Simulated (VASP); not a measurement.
Crystal: Zr.

```
Zr
1.0
     3.23200    0.00000    0.00000
    -1.61600    2.79899    0.00000
     0.00000    0.00000    5.14700
Zr
2
Direct
  0.33333 0.66667 0.25000
  0.66667 0.33333 0.75000
```

* Program: VASP 6.6.1
* Task: relaxation of cell and atoms
* Functional: PBEsol
* Potentials or basis: VASP PAW PBE potentials, release 64 (Zr_sv)
* Cutoff: 600 eV
* k mesh: 18 × 18 × 8
* Occupations: gaussian, width 0.1 eV
* Spin: no spin polarisation

At the start: pressure -3.2 GPa; volume 23.28 Å³/atom.

**Question.** Where does the relaxation end?

**Answer.** Over 11 steps the energy falls by 8.3 meV/atom and the volume is 22.49 Å³/atom (-3.4 %); space group P6_3/mmc (No. 194, to 0.1 Å) before and after.

The path:
```tsv
step	energy change (eV)	largest force (eV/Å)	pressure (GPa)	volume (Å³)
1	0.0000	0.0000	-3.23	46.56
2	0.0000	0.0000	3.58	43.47
3	-0.0164	0.0000	-0.03	44.99
4	-0.0164	0.0000	0.10	44.96
5	-0.0166	0.0000	0.06	44.95
6	-0.0167	0.0000	0.06	44.94
7	-0.0167	0.0000	0.06	44.94
8	-0.0167	0.0000	0.06	44.94
9	-0.0167	0.0000	-0.09	45.00
10	-0.0167	0.0000	0.04	44.97
11	-0.0167	0.0000	0.02	44.98
```

Final structure:
```
Zr
1.0
     3.18715    0.00000    0.00000
    -1.59358    2.76016    0.00000
     0.00000    0.00000    5.11273
Zr
2
Direct
  0.33333 0.66667 0.25000
  0.66667 0.33333 0.75000
```

Caveat: the PAW data sets were made with another functional, which shifts forces and pressure a little.

The PBEsol cell relaxation behind this (2 atoms in its input) needed 19 min (wall time) on one MPI rank of virtual AMD Turin. Command: `mpirun -np 1 vasp_std > vasp.out`. The host was shared with other jobs.
